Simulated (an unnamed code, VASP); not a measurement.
**WS2 in VASP and in the unnamed code**

File INCAR:

```
SYSTEM = WS2
ALGO = Normal ; EDIFF = 1E-8
ENCUT = 520 ; GGA = PE
ISIF = 2 ; ISMEAR = -1
LASPH = .TRUE. ; LCHARG = .FALSE.
LEFG = .TRUE. ; LREAL = .FALSE.
LWAVE = .FALSE. ; NBANDS = 20
NELM = 60 ; PREC = Accurate
SIGMA = 0.08
```

File KPOINTS:

```
k-points
0
G
  13 13 13
  0 0 0
```

The input POSCAR:

```
WS2
1.0
    1.5894576452      0.9176737993      6.2041479445
   -1.5894576452      0.9176737993      6.2041479445
    0.0000000000     -1.8353475986      6.2041479445
W S
1 2
Direct
    0.0000000000      0.0000000000      0.0000000000
    0.7503000000      0.7503000000      0.7503000000
    0.5810000000      0.5810000000      0.5810000000
```

Input for the unnamed code:

```yaml
crystal:
  lattice:
    - [1.5894576452, 0.9176737993, 6.2041479445]
    - [-1.5894576452, 0.9176737993, 6.2041479445]
    - [0.0, -1.8353475986, 6.2041479445]
  atoms:
    - { symbol: W, position: [0.0, 0.0, 0.0] }
    - { symbol: S, position: [0.7503, 0.7503, 0.7503] }
    - { symbol: S, position: [0.581, 0.581, 0.581] }
kpoints:
  mp_grid: { grid: [13, 13, 13] }
scf:
  occupations: { method: fermi_dirac, width: 0.08 }
hamiltonian:
  xc: pbe
  pseudopotentials: { kind: all_electron, datasets: crystal }
output:
  forces: true
  stress: true
  eigenvalues: true
  efg: { contact_densities: true }
```

Change from the starting cell: volume scaled by 1.02, crystal datasets.

Alike in both runs: task electric field gradients; functional PBE; k mesh 13 × 13 × 13; occupations fermi-dirac, width 0.08 eV; no spin polarisation.

```csv
,VASP,unnamed code
version,VASP 6.6.1,unnamed code
potentials or method,"VASP PAW PBE potentials, release 64 (W_sv, S), cutoff 520 eV","all-electron PAW with datasets made for the crystal, scalar-relativistic"
```

```tsv
	VASP	unnamed code	unnamed code less VASP
pressure (GPa)	1.2	1.3	+0.10
traceless stress, the component that is largest in VASP (GPa)	0.15	0.14	-0.010
rms of the force components (eV/Å)	0.247	0.246	-0.0003
size of Vzz on the site where it differs most (V/Å²)	149.4	165.3	+15.86
```

Atom by atom the forces differ by 0.001 eV/Å (rms over components). The unnamed code ran all-electron here, and VASP with PAW potentials.

Neither program's run includes spin-orbit coupling.

Cost of the runs:

- unnamed code: 45 s of wall time on 1 thread of an Intel Xeon 6975P-C (Granite Rapids), started by `dft run input.yaml --threads 1 --pin off --max-ram 4096MiB --backend cpu --events-out ev --progress --plain --runs-dir out`.

Each run was timed once on a shared host, so it is rough. A run may also have computed things that aren't shown. The unnamed code was a development build.
